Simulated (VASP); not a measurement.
A run of VASP 6.6.1 is set up as follows.

INCAR

```
ALGO = Normal
DIPOL = 0.5 0.5 0.500
EDIFF = 1E-6
ENCUT = 400
GGA = PE
GGA_COMPAT = F
IDIPOL = 3
ISIF = 2
ISMEAR = -1
LASPH = T
LCHARG = F
LDIPOL = T
LREAL = F
LWAVE = F
NBANDS = 11
NELM = 120
NELMDL = -8
PREC = Accurate
SIGMA = 0.02
```

The input KPOINTS:

```
k-points
0
Gamma
  14 14 1
```

POSCAR

```
Pt
1.0
    2.5218313502      0.0000000000      0.0000000000
    0.0000000000      2.5218313502      0.0000000000
    0.0000000000      0.0000000000     16.0000000000
Pt
1
Direct
    0.0000000000      0.0000000000      0.5000000000
```

Potentials or basis: VASP PAW PBE potentials, release 64 (Pt).

Launch:

```sh
$ cat potpaw_PBE.64/Pt/POTCAR > POTCAR
$ mpirun -np 1 vasp_std > vasp.out
```

Task: What does it give for the band gap on the k mesh?

Result: Zero (bands 5 and 6 overlap by 3.74 eV).

Caveat: spin-orbit coupling is left out, which moves the levels of the heavy elements.

The PBE single point behind this took 18 s of wall time on one MPI rank of Intel Xeon 8481C. The host was shared with other jobs, which can slow a run.
